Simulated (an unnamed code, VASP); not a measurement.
One calculation of Mg3Cd2Te3, two programs

File INCAR:

```
SYSTEM = Mg3Cd2Te3
PREC = Accurate
ENCUT = 600
EDIFF = 1E-7
ISMEAR = 0
SIGMA = 0.2
LREAL = .FALSE.
LASPH = .TRUE.
NELM = 60
ALGO = Fast
ISIF = 3
LWAVE = .FALSE.
LCHARG = .FALSE.
GGA = PE
IBRION = 2
NSW = 36
EDIFFG = -0.08
```

The input KPOINTS:

```
regular mesh
0
G
  3 3 3
  0 0 0
```

File POSCAR:

```
Mg3Cd2Te3
1.0
    5.5642813400      0.0000000000      0.0000000000
    0.0000000000      5.5642813400      0.0000000000
    0.0000000000      0.0000000000      6.8181342200
Mg Cd Te
3 2 3
Direct
    0.0000000000      0.0000000000      0.0000000000
    0.5000000000      0.5000000000      0.2478420900
    0.5000000000      0.5000000000      0.7521579100
    0.0000000000      0.0000000000      0.3092783300
    0.0000000000      0.0000000000      0.6907216700
    0.5000000000      0.0000000000      0.0000000000
    0.0000000000      0.5000000000      0.0000000000
    0.5000000000      0.5000000000      0.5000000000
```

Input for the unnamed code:

```yaml
crystal:
  lattice:
    - [5.56428134, 0.0, 0.0]
    - [0.0, 5.56428134, 0.0]
    - [0.0, 0.0, 6.81813422]
  atoms:
    - { symbol: Mg, position: [0.0, 0.0, 0.0] }
    - { symbol: Mg, position: [0.5, 0.5, 0.24784209] }
    - { symbol: Mg, position: [0.5, 0.5, 0.75215791] }
    - { symbol: Cd, position: [0.0, 0.0, 0.30927833] }
    - { symbol: Cd, position: [0.0, 0.0, 0.69072167] }
    - { symbol: Te, position: [0.5, 0.0, 0.0] }
    - { symbol: Te, position: [0.0, 0.5, 0.0] }
    - { symbol: Te, position: [0.5, 0.5, 0.5] }
basis:
  ecutwfc: 420
kpoints:
  mp_grid: { grid: [3, 3, 3] }
hamiltonian:
  xc: pbe
scf:
  occupations: { method: gaussian, width: 0.2 }
  lower_state_search: "off"
output:
  forces: true
  stress: true
  eigenvalues: true
relax:
  adjacent_minimum: "off"
  f_tol: 0.08
  max_steps: 16
  cell: { stress_tol: 0.8 }
```

Alike in both runs: task relaxation of cell and atoms; functional PBE; k mesh 3 × 3 × 3; occupations gaussian, width 0.2 eV; no spin polarisation.

```csv
,VASP,unnamed code
version,VASP 6.6.1,unnamed code
potentials or method,"VASP PAW PBE potentials, release 64 (Mg, Cd, Te), cutoff 600 eV","scalar-relativistic, plane waves, PAW"
valence electrons in the cell,48,118
```

|  | VASP | unnamed code | unnamed code less VASP |
| --- | --- | --- | --- |
| gap on the k mesh at the Fermi level, each at its own relaxed structure (eV) | none | none | - |
| relaxed volume (Å³/atom) | 33.11 | 32.92 | -0.193 |
| relaxed length of the cell vector where the two differ most in proportion (Å) | 8.432 | 8.409 | -0.0235 |

A gap of «none» marks a metal or a gap that the smearing closes. VASP's potentials hold 48 valence electrons a cell and the unnamed code's 118, so a difference there can come from the potentials and not from the codes.

The k mesh is coarse, so the values compare programs but aren't converged. Spin-orbit coupling is off throughout. Noted on VASP's run: the volume moved by over 15 %.

How long it took:

|  | unnamed code | VASP |
| --- | --- | --- |
| wall time | 79 s | not given |
| run on | 1 thread | 1 core |
| processor | Intel Xeon Platinum 8375C (Ice Lake) | Intel Xeon 6975P-C (Granite Rapids) |
| launch command | `dft run input.yaml --threads 1 --pin off --max-ram 2560MiB --backend cpu --events-out ev --progress --plain --runs-dir out` | `mpirun -np 1 vasp_std > vasp.out` |

Each run was timed once on a host shared with other jobs, which can slow it. The unnamed code's time covers its whole relaxation, of 10 steps. The unnamed code was a development build. These times show the scale of the cost.
